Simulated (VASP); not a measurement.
# ZnS (R3m) in VASP: single point with r2SCAN

Aim: the single point of ZnS with r2SCAN.

Program: VASP 6.6.1. These are calculated values, not measurements. Logs are shortened: lines on timing, memory, paths and dates and some standing lists are left out, and cuts for length are marked.

## (1) The cell of the first run

The structure is trigonal, space group R3m (No. 160). The conventional cell has a = 3.783 Å, b = 3.783 Å, c = 46.497 Å, α = 90.00°, β = 90.00°, γ = 120.00°. Zn (site symmetry 3m) has 4 S at 2.32 Å within 3.1 Å. Zn (site symmetry 3m) has 4 S at 2.32 Å within 3.1 Å. Within 3.1 Å of Zn (site symmetry 3m) lie 4 S at 2.32 Å. Zn (site symmetry 3m) has 4 S at 2.32 Å within 3.1 Å. Within 3.1 Å of Zn (site symmetry 3m) lie 4 S at 2.32 Å. S (site symmetry 3m) has 4 Zn at 2.32 Å within 3.1 Å. S (site symmetry 3m) has 4 Zn at 2.32 Å within 3.1 Å. S (site symmetry 3m) has 4 Zn at 2.32 Å within 3.1 Å.

## (2) Single point, r2SCAN

Input file POSCAR:

```
ZnS
1.0
    1.8914047594      1.0920030487     15.4990769899
   -1.8914047594      1.0920030487     15.4990769899
    0.0000000000     -2.1840060923     15.4990769902
Zn S
5 5
Direct
    0.0001022500      0.0001022500      0.0001022500
    0.7333728500      0.7333728500      0.7333728500
    0.4666362500      0.4666362500      0.4666362500
    0.8666905400      0.8666905400      0.8666905400
    0.6000614800      0.6000614800      0.6000614800
    0.0500439400      0.0500439400      0.0500439400
    0.7832305200      0.7832305200      0.7832305200
    0.5165833900      0.5165833900      0.5165833900
    0.9166225600      0.9166225600      0.9166225600
    0.6499962200      0.6499962200      0.6499962200
```

Input file INCAR.step1:

```
ALGO = Normal
EDIFF = 1E-5
ENCUT = 610
GGA = PE
GGA_COMPAT = F
ISMEAR = -1
KPAR = 8
LASPH = T
LCHARG = F
LREAL = F
LWAVE = T
NBANDS = 56
NELM = 120
PREC = Accurate
SIGMA = 0.02
```

Input file INCAR.step2:

```
ALGO = Normal
EDIFF = 1E-6
ENCUT = 610
GGA_COMPAT = F
ISIF = 2
ISMEAR = -1
ISTART = 1
KPAR = 8
LASPH = T
LCHARG = T
LMIXTAU = T
LREAL = F
LVHAR = T
LWAVE = F
METAGGA = R2SCAN
NBANDS = 56
NELM = 120
PREC = Accurate
SIGMA = 0.02
```

Input file KPOINTS:

```
k-points
0
Gamma
  6 6 6
```

Potentials or basis: VASP PAW PBE potentials, release 64 (Zn, S).

Command:

```sh
$ cat potpaw_PBE.64/Zn/POTCAR potpaw_PBE.64/S/POTCAR > POTCAR
$ cp INCAR.step1 INCAR
$ mpirun -np 8 vasp_std > vasp.out
$ cp INCAR.step2 INCAR
$ mpirun -np 8 vasp_std > vasp.out
```

OUTCAR:

```text
EDIFF = 1E-6
   ENCUT = 610
   ISIF = 2
   ISMEAR = -1
   ISTART = 1
   LASPH = T
   LREAL = F
   METAGGA = R2SCAN
   NELM = 120
   PREC = Accurate

 ion  position               nearest neighbor table
   1  0.000  0.000  0.000-  10 2.32  10 2.32  10 2.32   6 2.32
   2  0.733  0.733  0.733-   6 2.32   6 2.32   6 2.32   7 2.32
   3  0.467  0.467  0.467-   7 2.32   7 2.32   7 2.32   8 2.32
   4  0.867  0.867  0.867-   8 2.32   8 2.32   8 2.32   9 2.32
   5  0.600  0.600  0.600-   9 2.32   9 2.32   9 2.32  10 2.32
   6  0.050  0.050  0.050-   2 2.32   2 2.32   2 2.32   1 2.32
   7  0.783  0.783  0.783-   2 2.32   3 2.32   3 2.32   3 2.32
   8  0.517  0.517  0.517-   4 2.32   4 2.32   4 2.32   3 2.32
   9  0.917  0.917  0.917-   5 2.32   5 2.32   5 2.32   4 2.32
  10  0.650  0.650  0.650-   1 2.32   1 2.32   1 2.32   5 2.32

  LATTYP: Found a trigonal (rhomboedric) cell.
 ALAT       =    15.6521969755
 COS(alpha) =     0.9707955964

  Lattice vectors:

 A1 = (   1.8914047594,   1.0920030487,  15.4990769899)
 A2 = (  -1.8914047594,   1.0920030487,  15.4990769899)
 A3 = (   0.0000000000,  -2.1840060923,  15.4990769902)

Analysis of symmetry for initial positions (statically):
=====================================================================
 Subroutine PRICEL returns:
 Original cell was already a primitive cell.

 Routine SETGRP: Setting up the symmetry group for a
 trigonal (rhombohedral) supercell.

 Subroutine GETGRP returns: Found  6 space group operations
 (whereof  6 operations were pure point group operations)
 out of a pool of 12 trial point group operations.

The static configuration has the point symmetry C_3v.

Analysis of symmetry for dynamics (positions and initial velocities):
=====================================================================
 Subroutine PRICEL returns:
 Original cell was already a primitive cell.

 Routine SETGRP: Setting up the symmetry group for a
 trigonal (rhombohedral) supercell.

 Subroutine GETGRP returns: Found  6 space group operations
 (whereof  6 operations were pure point group operations)
 out of a pool of 12 trial point group operations.

The dynamic configuration has the point symmetry C_3v.

 Subroutine INISYM returns: Found  6 space group operations
 (whereof  6 operations are pure point group operations),
 and found     1 'primitive' translations

----------------------------------------------------------------------------------------

                                     Primitive cell

  volume of cell :     192.0726

  direct lattice vectors                    reciprocal lattice vectors
     1.891404759  1.092003049 15.499076990     0.264353781  0.152624727  0.021506657
    -1.891404759  1.092003049 15.499076990    -0.264353781  0.152624727  0.021506657
     0.000000000 -2.184006092 15.499076990     0.000000000 -0.305249454  0.021506657

  length of vectors
    15.652196976 15.652196976 15.652196975     0.306006152  0.306006152  0.306006152

  position of ions in fractional coordinates (direct lattice)
     0.000102250  0.000102250  0.000102250
     0.733372850  0.733372850  0.733372850
     0.466636250  0.466636250  0.466636250
     0.866690540  0.866690540  0.866690540
     0.600061480  0.600061480  0.600061480
     0.050043940  0.050043940  0.050043940
     0.783230520  0.783230520  0.783230520
     0.516583390  0.516583390  0.516583390
     0.916622560  0.916622560  0.916622560
     0.649996220  0.649996220  0.649996220

  ion indices of the primitive-cell ions
   primitive index   ion index
                 1           1
                 2           2
                 3           3
                 4           4
                 5           5
                 6           6
                 7           7
                 8           8
                 9           9
                10          10

----------------------------------------------------------------------------------------

 KPOINTS: k-points

Automatic generation of k-mesh.
 Grid dimensions read from file:
 generate k-points for:    6    6    6

 Generating k-lattice:

  Cartesian coordinates                     Fractional coordinates (reciprocal lattice)
     0.044058964  0.025437454  0.003584443     0.166666667 -0.000000000 -0.000000000
    -0.044058964  0.025437454  0.003584443    -0.000000000  0.166666667 -0.000000000
     0.000000000 -0.050874909  0.003584443     0.000000000  0.000000000  0.166666667

  Length of vectors
     0.051001025  0.051001025  0.051001025

  Shift w.r.t. Gamma in fractional coordinates (k-lattice)
     0.000000000  0.000000000  0.000000000

 Subroutine IBZKPT returns following result:
 ===========================================

 Found     32 irreducible k-points:

 Following reciprocal coordinates:
            Coordinates               Weight
  0.000000  0.000000  0.000000      1.000000
  0.166667 -0.000000  0.000000      6.000000
  0.333333 -0.000000 -0.000000      6.000000
  0.500000 -0.000000 -0.000000      3.000000
  0.166667  0.166667  0.000000      6.000000
  0.333333  0.166667 -0.000000     12.000000
[... 16 lines left out ...]
  0.500000  0.500000  0.166667      6.000000
 -0.333333  0.500000  0.166667     12.000000
 [... further k-points ...]
   k-points           NKPTS =     32   k-points in BZ     NKDIM =     32   number of bands    NBANDS=     56
   number of dos      NEDOS =    301   number of ions     NIONS =     10
   total plane-waves  NPLWV = ******
   dimension x,y,z NGX =   126 NGY =  126 NGZ =  126
   dimension x,y,z NGXF=   252 NGYF=  252 NGZF=  252
   ions per type =               5   5
   NGX,Y,Z   is equivalent  to a cutoff of  13.38, 13.38, 13.38 a.u.
   NGXF,Y,Z  is equivalent  to a cutoff of  26.77, 26.77, 26.77 a.u.
 SYSTEM =  unknown system
   PREC   = accura    normal or accurate (medium, high low for compatibility)
   ISTART =      1    job   : 0-new  1-cont  2-samecut
   ICHARG =      0    charge: 1-file 2-atom 10-const
   ISPIN  =      1    spin polarized calculation?
   LNONCOLLINEAR =      F non collinear calculations
   LSORBIT =      F    spin-orbit coupling
   LASPH  =      T    aspherical Exc in radial PAW
   ENCUT  =  610.0 eV  44.83 Ry    6.70 a.u.  31.52 31.52 31.52*2*pi/ulx,y,z
   NELM   =    120;   NELMIN=  2; NELMDL=  0     # of ELM steps
   EDIFF  = 0.1E-05   stopping-criterion for ELM
   LREAL  =      F    real-space projection
   EDIFFG = 0.1E-04   stopping-criterion for IOM
   NSW    =      0    number of steps for IOM
   IBRION =     -1    ionic relax: 0-MD 1-quasi-New 2-CG
   NFREE  =      0    steps in history (QN), initial steepest desc. (CG)
   ISIF   =      2    stress and relaxation
   ISYM   =      2    0-nonsym 1-usesym 2-fastsym
   POTIM  = 0.5000    time-step for ionic-motion
   TEBEG  =    0.0;   TEEND  =   0.0 temperature during run
   PSTRESS=    0.0 pullay stress
   NELECT =      90.0000    total number of electrons
   NUPDOWN=      -1.0000    fix difference up-down
   EMIN   =  10.00;   EMAX   =-10.00  energy-range for DOS
   EFERMI =   0.00;   METHOD = LEGACY
   ISMEAR =    -1;   SIGMA  =   0.02  broadening in eV -4-tet -1-fermi 0-gaus
   EFERMI_NEDOS =   21; number of points for ismear=-14 and -15
   IALGO  =     38    algorithm
   IMIX   =      4    mixing-type and parameters
     AMIX     =   0.40;   BMIX     =  1.00
     AMIX_MAG =   1.60;   BMIX_MAG =  1.00
  volume/ion in A,a.u.               =      19.21       129.62
  Fermi-wavevector in a.u.,A,eV,Ry     =   1.271551  2.402883 21.998478  1.616843
  Thomas-Fermi vector in A             =   2.404478
   LORBIT       =      0    0 simple, 1 ext, 2 COOP (PROOUT), +10 PAW based schemes
   METAGGA = R2SCAN    functional components
   LHFCALC =     F    Hartree Fock is set to
   AEXX    =    0.0000 exact exchange contribution
   IVDW    =     0    specifies the selected vdW correction
   LEPSILON=     F    determine dielectric tensor
   LRPA    =     F    only Hartree local field effects (RPA)
 non-spin polarized calculation
  energy-cutoff  :      610.00
  volume of cell :      192.07
 maximum number of plane-waves:      6627
   NGX = 63   NGY = 63   NGZ = 63

 number of electron      90.0000002 magnetization

 Free energy of the ion-electron system (eV)
  ---------------------------------------------------
  ext. energy  EPLUGINS =         0.00000000
  ---------------------------------------------------
  free energy    TOTEN  =       -94.29367391 eV

  energy without entropy =      -94.29367391  energy(sigma->0) =      -94.29367391

 E-fermi :   2.5754     XC(G=0): -10.4137

 val. band max:        2.1024997546   @ k =   0.0000   0.0000   0.0000
 cond. band min:       4.9686770109   @ k =   0.0000   0.0000   0.0000
 fundamental gap:      2.8661772563
 Fermi energy:         2.5753999543

 k-point     1 :       0.0000    0.0000    0.0000
  band No.  band energies     occupation
      1     -11.7902      2.00000
      2     -11.4859      2.00000
      3     -11.4815      2.00000
      4     -10.9075      2.00000
      5     -10.9015      2.00000
      6      -4.5206      2.00000
[... 48 lines left out ...]
     55       9.1234      0.00000
     56       9.1394      0.00000

 k-point     2 :       0.1667   -0.0000    0.0000
  band No.  band energies     occupation
      1     -11.5946      2.00000
      2     -11.3387      2.00000
      3     -11.2830      2.00000
      4     -10.8076      2.00000
      5     -10.7663      2.00000
      6      -4.5374      2.00000
[... 48 lines left out ...]
     55       9.3769      0.00000
     56       9.4128      0.00000

 k-point     3 :       0.3333   -0.0000   -0.0000
  band No.  band energies     occupation
      1     -11.1254      2.00000
      2     -10.9506      2.00000
      3     -10.8837      2.00000
      4     -10.5833      2.00000
      5     -10.5402      2.00000
      6      -4.5411      2.00000
[... 1172 lines left out ...]
 k-point    23 :       0.5000    0.5000    0.1667
  band No.  band energies     occupation
      1     -11.0890      2.00000
      2     -11.0484      2.00000
      3     -10.7577      2.00000
      4     -10.6892      2.00000
      5     -10.4989      2.00000
      6      -4.5309      2.00000
[... 48 lines left out ...]
     55       9.2704      0.00000
     56       9.8743      0.00000

 k-point    24 :      -0.3333    0.5000    0.1667
  band No.  band energies     occupation
      1     -10.7836      2.00000
      2     -10.7792      2.00000
      3     -10.5739      2.00000
      4     -10.5692      2.00000
      5     -10.4497      2.00000
      6      -4.4659      2.00000
[... 48 lines left out ...]
     55       9.0741      0.00000
     56       9.4775      0.00000

 [... further k-points ...]
[... 5 lines left out ...]
  --------------------------------------------------------------------------------------
  -------------------------------------------------------------------------------------
  Total        1.8686066      1.8686066      1.9131405      0.0000000      0.0000000      0.0000000
  in kB       15.5870188     15.5870188     15.9584985      0.0000000      0.0000000      0.0000000
  external PRESSURE =      15.7108453 kB  Pullay stress =       0.0000000 kB

 VOLUME and BASIS-vectors are now :
 -----------------------------------------------------------------------------
  energy-cutoff  :      610.00
  volume of cell :      192.07
      direct lattice vectors                 reciprocal lattice vectors
     1.891404759  1.092003049 15.499076990     0.264353781  0.152624727  0.021506657
    -1.891404759  1.092003049 15.499076990    -0.264353781  0.152624727  0.021506657
     0.000000000 -2.184006092 15.499076990     0.000000000 -0.305249454  0.021506657

 POSITION                                       TOTAL-FORCE (eV/Angst)
 -----------------------------------------------------------------------------------
      0.00000      0.00000      0.00475         0.000000     -0.000000     -0.014175
      0.00000      0.00000     34.09981         0.000000      0.000000      0.021252
      0.00000      0.00000     21.69729         0.000000      0.000000      0.002212
      0.00000      0.00000     40.29871         0.000000     -0.000000     -0.004115
      0.00000      0.00000     27.90120         0.000000      0.000000      0.017752
      0.00000      0.00000      2.32690         0.000000     -0.000000     -0.005686
      0.00000      0.00000     36.41805         0.000000     -0.000000     -0.004973
      0.00000      0.00000     24.01970         0.000000     -0.000000     -0.003529
      0.00000      0.00000     42.62041         0.000000     -0.000000     -0.004551
      0.00000      0.00000     30.22302         0.000000     -0.000000     -0.004187
 -----------------------------------------------------------------------------------
    total drift:                               -0.000000     -0.000000      0.004226

  FREE ENERGIE OF THE ION-ELECTRON SYSTEM (eV)
  ---------------------------------------------------
  free  energy   TOTEN  =       -94.2936739118 eV

  energy  without entropy=      -94.2936739118  energy(sigma->0) =      -94.29367391
```

Run time: 59 min. Hardware: 8 MPI ranks of AMD EPYC 9R45 (Zen 5), shared host; peak memory 3.5 GiB.

What came out:

- Free energy: -94.2937 eV
- Pressure: 1.6 GPa
- Largest force: 0.021 eV/Å
- Band gap on the k mesh: 2.87 eV

Forces in eV/Å, atoms in the order of the input:
```
Zn   0.000  0.000 -0.014
Zn   0.000  0.000  0.021
Zn   0.000  0.000  0.002
Zn   0.000  0.000 -0.004
Zn   0.000  0.000  0.018
S    0.000  0.000 -0.006
S    0.000  0.000 -0.005
S    0.000  0.000 -0.004
S    0.000  0.000 -0.005
S    0.000  0.000 -0.004
```

Caveat: the PAW data sets were made with another functional, which shifts forces and pressure a little. A k mesh can miss the band edges.
